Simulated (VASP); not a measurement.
A run of VASP 6.6.1 is set up as follows.

INCAR

```
PREC = Accurate
ENCUT = 600
EDIFF = 1E-6
ISMEAR = 0
SIGMA = 0.02
LREAL = False
LASPH = True
NELM = 200
ALGO = Normal
ISIF = 2
LWAVE = False
LCHARG = True
ISPIN = 2
MAGMOM = 0 0 0 0 1 1
LORBIT = 11
NUPDOWN = 2.0
LMAXMIX = 4
LDAU = True
LDAUTYPE = 2
LDAUL = -1 2
LDAUU = 0 2.8
LDAUJ = 0 0
LDAUPRINT = 1
GGA = PE
LELF = True
LVHAR = True
NBANDS = 37
GGA_COMPAT = False
```

File KPOINTS:

```
regular mesh
0
Gamma
  5 5 8
```

File POSCAR:

```
TiO2
1.0
    4.5900000000      0.0000000000      0.0000000000
    0.0000000000      4.5900000000      0.0000000000
    0.0000000000      0.0000000000      2.9600000000
O Ti
4 2
Direct
    0.3270000000      0.3270000000      0.0000000000
    0.1730000000      0.8270000000      0.5000000000
    0.6730000000      0.6730000000      0.0000000000
    0.8270000000      0.1730000000      0.5000000000
    0.0000000000      0.0000000000      0.0000000000
    0.5000000000      0.5000000000      0.5000000000
```

Potentials or basis: VASP PAW PBE potentials, release 64 (O, Ti_sv).

Launch:

```console
$ cat potpaw_PBE.64/O/POTCAR potpaw_PBE.64/Ti_sv/POTCAR > POTCAR
$ mpirun -np 1 vasp_std > vasp.out
```

Task: Estimate the largest force.

Result: 4.449 eV/Å.

Task: Estimate the pressure.

Result: 37.0 GPa.

Eigenvalues of the final occupation matrices:
```csv
site,spin,trace,eigenvalues
site 5 d,1,1.17,0.08 0.11 0.20 0.29 0.49
site 5 d,2,0.72,0.06 0.08 0.09 0.20 0.29
site 6 d,1,1.17,0.08 0.11 0.20 0.29 0.49
site 6 d,2,0.72,0.06 0.08 0.09 0.20 0.29
```

Caveat: the stress differs along the axes, from 26 to 59 GPa; the total moment is fixed, so each spin has its own Fermi level and the state may be an excited one; forces of over 1 eV/Å act on the atoms, so gaps and moduli don't describe the material at rest.

Time and hardware: the PBE+U single point behind this (6 atoms in its input) took 3 min (wall time) on one MPI rank of virtual AMD Turin. The host was shared with other jobs, which can slow a run.
